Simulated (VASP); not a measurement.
Set up this calculation in VASP 6.6.1, as the native input.

```yaml
Task: single point
Functional: PBE
Potentials_or_basis: VASP PAW PBE potentials, release 64 (I, Cu)
Cutoff: 520 eV
k_mesh: 8 × 8 × 8
Occupations: fermi-dirac, width 0.05 eV
Spin: no spin polarisation
Dipole_correction: no
Further_INCAR_settings: ALGO = Normal; EDIFF = 1e-06; NBANDS = 16
```

The structure of CuI lies in POSCAR:

```
CuI
1.0
    0.0000000000      2.8620890000      2.8620890000
    2.8620890000      0.0000000000      2.8620890000
    2.8620890000      2.8620890000      0.0000000000
I Cu
1 1
Direct
    0.4870520000      0.5173810000      0.4953980000
   -0.0090840000     -0.0015310000      0.0024350000
```

This cell differs from its parent crystal: atoms moved at random.

These files were run (other wordings do the same):

INCAR

```
SYSTEM = CuI
  ALGO = Normal
  EDIFF = 1E-6
  ENCUT = 520
  GGA = PE
  ISIF = 2
  ISMEAR = -1
  LASPH = .TRUE.
  LCHARG = .FALSE.
  LREAL = .FALSE.
  LWAVE = .FALSE.
  NBANDS = 16
  NELM = 100
  PREC = Accurate
  SIGMA = 0.05
```

KPOINTS

```
k-points
0
G
  8 8 8
  0 0 0
```

Potentials or basis: VASP PAW PBE potentials, release 64 (I, Cu).

The run is started by

```console
$ cat potpaw_PBE.64/I/POTCAR potpaw_PBE.64/Cu/POTCAR > POTCAR
$ mpirun -np 1 vasp_std > vasp.out
```

It gave:

```json
{"Pressure": "0.5 GPa", "Band gap on the k mesh": "zero (band 9 reaches 6.22 eV, above the bottom of band 10 at 5.77 eV)"}
```

Caveat: the cell differs from its parent crystal (atoms moved at random); spin-orbit coupling is left out, which moves the levels of the heavy elements; semilocal functionals often make such compounds metallic where correlation or magnetic order opens a gap, which also shifts bond lengths.

Run time: 2.7 min on 1 thread of AMD EPYC 7R13 Processor (Zen 3), with other jobs on the host, peak memory 0.3 GiB.
